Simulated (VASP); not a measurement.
Write the native input for VASP 6.6.1 that does the following.

| Property | Result |
| --- | --- |
| Task | single point |
| Functional | RPBE |
| Potentials or basis | VASP PAW PBE potentials, release 64 (Cl, Cu) |
| Cutoff | 660 eV |
| k mesh | 1 × 1 × 1 |
| Occupations | gaussian, width 0.03 eV |
| Spin | no spin polarisation |
| Tolerance level | standard |
| Purpose | energy |
| Further INCAR settings | ALGO = Normal; EDIFF = 1e-06; NBANDS = 29; NELMDL = -8; ISIF = 0 |

The structure of ClCu lies in POSCAR:

```
CuCl
1.0
   11.0000000000      0.0000000000      0.0000000000
    0.0000000000     10.0000000000      0.0000000000
    0.0000000000      0.0000000000     10.0000000000
Cl Cu
1 1
Direct
    0.5815045500      0.4705900000      0.5478400000
    0.4208590900      0.5336100000      0.4629600000
```

One way to write it, as run:

INCAR

```
SYSTEM = CuCl
GGA      = RP             ! functional
ISMEAR   = 0              ! smearing method
SIGMA    = 0.03           ! smearing width, eV
LWAVE    = .FALSE.        ! write WAVECAR
LCHARG   = .FALSE.        ! write CHGCAR
ISIF     = 0              ! what is computed and relaxed
PREC     = Accurate       ! precision mode
LASPH    = .TRUE.         ! aspherical terms in the spheres
LREAL    = .FALSE.        ! projectors in reciprocal space
ALGO     = Normal         ! electronic algorithm
EDIFF    = 1E-6           ! SCF threshold, eV
NELM     = 120            ! most SCF steps
GGA_COMPAT= .FALSE.      
ENCUT    = 660            ! plane-wave cutoff, eV
EFERMI   = MIDGAP       
NELMDL   = -8           
NBANDS   = 29             ! bands
```

KPOINTS

```
k-points
0
Gamma
  1 1 1
```

Potentials or basis: VASP PAW PBE potentials, release 64 (Cl, Cu).

Launch:

```bash
$ cat potpaw_PBE.64/Cl/POTCAR potpaw_PBE.64/Cu/POTCAR > POTCAR
$ mpirun -np 1 vasp_gam > vasp.out
```

It gave:

```json
{
  "Largest force": "0.007 eV/Å",
  "Gap between the frontier levels": "1.98 eV"
}
```

Caveat: the PAW data sets were made with another functional, which shifts forces and pressure a little.

It took 3.6 min on 1 thread of Intel(R) Xeon(R) Platinum 8259CL CPU @ 2.50GHz (Skylake/Cascade Lake), on a shared host, peak memory 1.1 GiB.
